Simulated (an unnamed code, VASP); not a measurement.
# Al2InN3: VASP beside the unnamed code

POSCAR

```
Al2InN3
1.0
    3.2586375112      0.0000000000      0.0000000000
   -1.6293187556      2.8220628664      0.0000000000
    0.0000000000      0.0000000000      8.1033222101
Al In N
2 1 3
Direct
    0.0000000000      0.0000000000     -0.0100934917
    0.6666666667      0.3333333333      0.6798428382
    0.3333333333      0.6666666667      0.3364989800
    0.6666666667      0.3333333333      0.9149471465
    0.3333333333      0.6666666667      0.6078091099
    0.0000000000      0.0000000000      0.2209954171
```

File INCAR.step1:

```
  PREC = Accurate
  ENCUT = 520
  ISMEAR = 0
  SIGMA = 0.01
  LREAL = F
  LASPH = T
  NELM = 100
  NBANDS = 26
  GGA = PE
  ALGO = Normal
  EDIFF = 1E-4
  LWAVE = T
  LCHARG = F
```

File INCAR.step2:

```
  PREC = Accurate
  ENCUT = 520
  EDIFF = 1E-6
  ISMEAR = 0
  SIGMA = 0.01
  LREAL = F
  LASPH = T
  NELM = 100
  ALGO = Normal
  ISIF = 2
  LWAVE = F
  LCHARG = F
  METAGGA = R2SCAN
  LMIXTAU = T
  NBANDS = 26
  ISTART = 1
```

KPOINTS

```
regular mesh
0
Gamma
  9 9 4
```

Input for the unnamed code:

```yaml
crystal:
  lattice:
    - [3.2586375112, 0.0, 0.0]
    - [-1.6293187556, 2.8220628664, 0.0]
    - [0.0, 0.0, 8.1033222101]
  atoms:
    - { symbol: Al, position: [0.0, 0.0, -0.0100934917] }
    - { symbol: Al, position: [0.6666666667, 0.3333333333, 0.6798428382] }
    - { symbol: In, position: [0.3333333333, 0.6666666667, 0.33649898] }
    - { symbol: "N", position: [0.6666666667, 0.3333333333, 0.9149471465] }
    - { symbol: "N", position: [0.3333333333, 0.6666666667, 0.6078091099] }
    - { symbol: "N", position: [0.0, 0.0, 0.2209954171] }
kpoints:
  mp_grid: { grid: [9, 9, 4] }
hamiltonian:
  xc: r2scan
scf:
  occupations: { method: fixed }
  n_extra_bands: 5
output:
  forces: true
  stress: true
  eigenvalues: true
```

Alike in both runs: task single point; functional r2SCAN; k mesh 9 × 9 × 4; no spin polarisation.

|  | VASP | unnamed code |
| --- | --- | --- |
| version | VASP 6.6.1 | unnamed code |
| potentials or method | VASP PAW PBE potentials, release 64 (Al, In_d, N) | plane waves, PAW |
| plane-wave cutoff (eV) | 520 | 500 |
| occupations | gaussian, width 0.01 eV | fixed |
| valence electrons in the cell | 34 | 34 |

|  | VASP | unnamed code | unnamed code less VASP |
| --- | --- | --- | --- |
| gap on the k mesh at the Fermi level (eV) | 1.47 | 1.47 | -0.002 |
| pressure (GPa) | -5.1 | -5.1 | +0.01 |
| traceless stress, the component that is largest in VASP (GPa) | -0.28 | -0.26 | +0.026 |
| rms of the force components (eV/Å) | 0.051 | 0.051 | 0.0000 |

VASP's potentials were made for PBE, not for r2SCAN. Atom by atom the forces differ by 0.013 eV/Å (rms over components).

Time and hardware:

- unnamed code: 7.7 s of wall time on 2 threads of an Arm Neoverse V2, started by `dft run input.yaml --threads 2 --pin off --max-ram 3686MiB --backend cpu --events-out ev --progress --plain --runs-dir out`.

Each run was timed once on a host shared with other jobs, which can slow it. A time includes anything else that the run computed. The unnamed code was a development build. These times show the scale of the cost.
